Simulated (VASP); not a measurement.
# Ta3Sb (Pm-3n) in VASP: a series of runs, part 2 of 2

VASP 6.6.1. The steps go on from the part before.

### Step 4. Single point, LDA

This run uses another cell than the first one, of 18.24 Å³/atom.

Input file INCAR:

```
SYSTEM = Ta3Sb
PREC     = Accurate       ! precision mode
ENCUT    = 520            ! plane-wave cutoff, eV
EDIFF    = 1E-6           ! SCF threshold, eV
ISMEAR   = 0              ! smearing method
SIGMA    = 0.1            ! smearing width, eV
LREAL    = .False.        ! projectors in reciprocal space
LASPH    = .True.         ! aspherical terms in the spheres
NELM     = 100            ! most SCF steps
ALGO     = Normal         ! electronic algorithm
ISIF     = 2              ! what is computed and relaxed
LWAVE    = .False.        ! write WAVECAR
LCHARG   = .False.        ! write CHGCAR
NBANDS   = 48             ! bands
```

Input file KPOINTS:

```
Automatic mesh
0
Gamma
  4 4 4
  0 0 0
```

Input file POSCAR:

```
Ta3Sb
1.0
    5.2650000000      0.0000000000      0.0000000000
    0.0000000000      5.2650000000      0.0000000000
    0.0000000000      0.0000000000      5.2650000000
Ta Sb
6 2
Direct
    0.2500000000      0.0000000000      0.5000000000
    0.5000000000      0.7500000000      0.0000000000
    0.7500000000      0.0000000000      0.5000000000
    0.5000000000      0.2500000000      0.0000000000
    0.0000000000      0.5000000000      0.7500000000
    0.0000000000      0.5000000000      0.2500000000
    0.0000000000      0.0000000000      0.0000000000
    0.5000000000      0.5000000000      0.5000000000
```

Potentials or basis: VASP PAW LDA potentials, release 64 (Ta_pv, Sb).

On the command line:

```bash
cat potpaw_LDA.64/Ta_pv/POTCAR potpaw_LDA.64/Sb/POTCAR > POTCAR
mpirun -np 1 vasp_std > vasp.out
```

OUTCAR:

```text
SYSTEM = Ta3Sb
   PREC = Accurate
   ENCUT = 520
   EDIFF = 1E-6
   ISMEAR = 0
   LREAL = .False.
   LASPH = .True.
   NELM = 100
   ISIF = 2

 ion  position               nearest neighbor table
   1  0.250  0.000  0.500-   3 2.63   3 2.63   8 2.94   7 2.94   8 2.94   7 2.94   4 3.22   2 3.22
                             4 3.22   5 3.22   5 3.22   6 3.22   6 3.22   2 3.22
   2  0.500  0.750  0.000-   4 2.63   4 2.63   8 2.94   8 2.94   7 2.94   7 2.94   1 3.22   1 3.22
                             3 3.22   5 3.22   6 3.22   5 3.22   6 3.22   3 3.22
   3  0.750  0.000  0.500-   1 2.63   1 2.63   8 2.94   7 2.94   8 2.94   7 2.94   4 3.22   2 3.22
[... 719 lines left out ...]
  in kB      -65.2577236    -65.2577236    -65.2577236      0.0000000     -0.0000000      0.0000000
  external PRESSURE =     -65.2577236 kB  Pullay stress =       0.0000000 kB

 VOLUME and BASIS-vectors are now :
 -----------------------------------------------------------------------------
  energy-cutoff  :      520.00
  volume of cell :      145.95
      direct lattice vectors                 reciprocal lattice vectors
     5.265000000  0.000000000  0.000000000     0.189933523  0.000000000  0.000000000
     0.000000000  5.265000000  0.000000000     0.000000000  0.189933523  0.000000000
     0.000000000  0.000000000  5.265000000     0.000000000  0.000000000  0.189933523

 POSITION                                       TOTAL-FORCE (eV/Angst)
 -----------------------------------------------------------------------------------
      1.31625      0.00000      2.63250        -0.000000     -0.000000      0.000000
      2.63250      3.94875      0.00000        -0.000000      0.000000     -0.000000
      3.94875      0.00000      2.63250         0.000000     -0.000000      0.000000
      2.63250      1.31625      0.00000        -0.000000     -0.000000      0.000000
      0.00000      2.63250      3.94875         0.000000      0.000000      0.000000
      0.00000      2.63250      1.31625         0.000000      0.000000     -0.000000
      0.00000      0.00000      0.00000         0.000000      0.000000     -0.000000
      2.63250      2.63250      2.63250         0.000000      0.000000     -0.000000
 -----------------------------------------------------------------------------------
    total drift:                               -0.000000     -0.000000      0.000000

  FREE ENERGIE OF THE ION-ELECTRON SYSTEM (eV)
  ---------------------------------------------------
  free  energy   TOTEN  =       -87.7398252451 eV

  energy  without entropy=      -87.7301087157  energy(sigma->0) =      -87.73496698
```

OSZICAR:

```text
N       E                     dE             d eps       ncg     rms          rms(c)
DAV:   1     0.767055738746E+03    0.76706E+03   -0.39594E+04   960   0.157E+03
DAV:   2    -0.522655580537E+02   -0.81932E+03   -0.80233E+03  1096   0.463E+02
DAV:   3    -0.896663338672E+02   -0.37401E+02   -0.35967E+02  1192   0.888E+01
DAV:   4    -0.907563719919E+02   -0.10900E+01   -0.10786E+01  1192   0.149E+01
DAV:   5    -0.907872584810E+02   -0.30886E-01   -0.30845E-01  1280   0.246E+00    0.340E+01
DAV:   6    -0.884652353825E+02    0.23220E+01   -0.28176E+00  1144   0.888E+00    0.165E+01
DAV:   7    -0.877562865512E+02    0.70895E+00   -0.18934E+00  1136   0.689E+00    0.127E+00
DAV:   8    -0.877408201016E+02    0.15466E-01   -0.81695E-02  1184   0.131E+00    0.494E-01
DAV:   9    -0.877398914972E+02    0.92860E-03   -0.39947E-03  1168   0.265E-01    0.208E-01
DAV:  10    -0.877398324454E+02    0.59052E-04   -0.28898E-04  1216   0.908E-02    0.556E-02
DAV:  11    -0.877398255964E+02    0.68490E-05   -0.27122E-05  1152   0.247E-02    0.113E-02
DAV:  12    -0.877398252451E+02    0.35137E-06   -0.25688E-06   904   0.819E-03
   1 F= -.87739825E+02 E0= -.87734967E+02  d E =-.971653E-02
```

stdout:

```text
POSCAR found type information on POSCAR TaSb
 POSCAR found :  2 types and       8 ions
 scaLAPACK will be used
 LDA part: xc-table for (Slater(with rela. corr.)+CA(PZ))
 , standard interpolation
 POSCAR, INCAR and KPOINTS ok, starting setup
 FFT: planning ... GRIDC
 FFT: planning ... GRID_SOFT
 FFT: planning ... GRID
 WAVECAR not read
 entering main loop
```

It took 76 s on 1 thread of Intel Xeon 6975P-C (Granite Rapids), shared host; peak memory 0.22 GiB.

Results:

* Free energy: -87.7398 eV
* Pressure: -6.5 GPa
* Band gap on the k mesh: zero (bands 38 and 39 overlap by 0.55 eV)

Caveat: the cell stands under tension; spin-orbit coupling is left out, which moves the levels of the heavy elements.

### Step 5. Single point, LDA

Input file INCAR:

```
PREC = Accurate ; ENCUT = 500
EDIFF = 1E-6 ; ISMEAR = 0
SIGMA = 0.1 ; LREAL = False
LASPH = True ; NELM = 120
ALGO = Normal ; ISIF = 2
LWAVE = False ; LCHARG = False
NBANDS = 48 ; GGA_COMPAT = False
```

Input file KPOINTS:

```
regular mesh
0
Gamma
  8 8 8
```

Changes to POSCAR since step 4:

```diff
@@ -2,5 +2,5 @@
 1.0
-    5.2650000000      0.0000000000      0.0000000000
-    0.0000000000      5.2650000000      0.0000000000
-    0.0000000000      0.0000000000      5.2650000000
+    5.2002921156      0.0000000000      0.0000000000
+    0.0000000000      5.2002921156      0.0000000000
+    0.0000000000      0.0000000000      5.2002921156
 Ta Sb
```

On the command line:

```bash
cat potpaw_LDA.64/Ta_pv/POTCAR potpaw_LDA.64/Sb/POTCAR > POTCAR
mpirun -np 1 vasp_std > vasp.out
```

Run time: 2.4 min. Hardware: 1 thread of Intel Xeon (Emerald Rapids), shared host; peak memory 0.3 GiB.

It converged, with:

* Free energy: -87.7990 eV
* Pressure: 1.0 GPa
* Band gap on the k mesh: zero (bands 38 and 39 overlap by 0.51 eV)

Levels at points of the mesh, in eV from the Fermi level:
```tsv
k point	band 36	band 37	band 38	band 39	band 40	band 41
(0.00, 0.00, 0.00)	-1.03	-0.27	-0.27	0.32	2.77	2.77
(0.50, 0.00, 0.00)	-1.30	-0.99	-0.99	1.54	1.54	2.39
(0.50, 0.50, 0.00)	0.03	0.03	0.35	0.48	0.48	0.56
(0.50, 0.50, 0.50)	-0.27	-0.16	-0.16	-0.16	-0.16	-0.16
```

Caveat: spin-orbit coupling is left out, which moves the levels of the heavy elements.

### Step 6. Summary

| task | cell | k mesh | cutoff (eV) | gap on the mesh (eV) | pressure (GPa) |
| --- | --- | --- | --- | --- | --- |
| single point | a = 5.200 Å, 8 atoms | 8 × 8 × 8 | 520 | none | 1.0 |
| relaxation of cell and atoms | relaxed from a = 5.265 Å, 8 atoms | 8 × 8 × 8 | 600 | none | 0.0 |
| single point | a = 5.265 Å, 8 atoms | 4 × 4 × 4 | 520 | none | -6.5 |
| single point | a = 5.200 Å, 8 atoms | 8 × 8 × 8 | 500 | none | 1.0 |

Alike in all rows: level LDA; potentials or basis VASP PAW LDA potentials, release 64 (Ta_pv, Sb); no spin polarisation; smearing gaussian 0.1 eV.

Caveats: spin-orbit coupling is left out, which moves the levels of the heavy elements; the cell stands under tension (at least some runs).

Absolute energies hang on the potentials; compare differences alone.
